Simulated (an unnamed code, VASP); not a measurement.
## One calculation of ZnSe, two programs

INCAR

```
PREC = Accurate
ENCUT = 400
EDIFF = 1E-6
ISMEAR = 0
SIGMA = 0.05
LREAL = False
LASPH = True
NELM = 120
ALGO = Normal
ISIF = 2
LWAVE = False
LCHARG = False
LDIPOL = True
IDIPOL = 3
DIPOL = 0.5 0.5 0.407
GGA = PE
IVDW = 12
NBANDS = 26
GGA_COMPAT = False
NELMDL = -8
```

File KPOINTS:

```
Automatic mesh
0
Gamma
  9 9 1
```

The input POSCAR:

```
ZnSe
1.0
    4.0653987219      0.0000000000      0.0000000000
   -2.0326993610      3.5207385697      0.0000000000
    0.0000000000      0.0000000000     18.0124953652
Zn Se
2 2
Direct
    0.3333333333      0.6666666667      0.2640526804
    0.0000000000      1.0000000000      0.5641914215
    0.6666666667      0.3333333333      0.2498265737
    0.3333333333      0.6666666667      0.5499653147
```

Input for the unnamed code:

```yaml
crystal:
  lattice:
    - [4.0653987219, 0.0, 0.0]
    - [-2.032699361, 3.5207385697, 0.0]
    - [0.0, 0.0, 18.0124953652]
  atoms:
    - { symbol: Zn, position: [0.3333333333, 0.6666666667, 0.2640526804] }
    - { symbol: Se, position: [0.6666666667, 0.3333333333, 0.2498265737] }
    - { symbol: Zn, position: [0.0, 1.0, 0.5641914215] }
    - { symbol: Se, position: [0.3333333333, 0.6666666667, 0.5499653147] }
basis:
  ecutwfc: 420
kpoints:
  mp_grid: { grid: [9, 9, 1] }
hamiltonian:
  xc: pbe
  pseudopotentials: { kind: paw, paw: { folder: soft_1 } }
  dispersion: d3bj
scf:
  occupations: { method: gaussian, width: 0.05 }
output:
  forces: true
  eigenvalues: true
efield:
  axis: 3
  dipole_correction: true
  ramp_width: 0.04
```

Alike in both runs: task single point; functional PBE; dispersion D3(BJ); k mesh 9 × 9 × 1; occupations gaussian, width 0.05 eV; no spin polarisation.

```csv
,VASP,unnamed code
version,VASP 6.6.1,unnamed code
potentials or method,"VASP PAW PBE potentials, release 64 (Zn, Se), cutoff 400 eV","scalar-relativistic, plane waves, PAW"
valence electrons in the cell,36,56
```

```csv
,VASP,unnamed code,unnamed code less VASP
gap on the k mesh at the Fermi level (eV),1.32,1.32,-0.002
least direct gap on the mesh (eV),1.32,1.32,-0.002
rms of the force components (eV/Å),0.020,0.018,-0.0013
```

VASP's potentials hold 36 valence electrons a cell and the unnamed code's 56, so a difference there can come from the potentials and not from the codes.

Cost of the runs:

- unnamed code: 5.9 s of wall time on 1 thread of an Intel Xeon 6975P-C (Granite Rapids), started by `dft run input.yaml --threads 1 --pin off --max-ram 3072MiB --backend cpu --events-out ev --progress --plain --runs-dir out`.

Each time is that of a single run on a shared host, so it is rough. A time includes anything else that the run computed. The unnamed code was a development build.
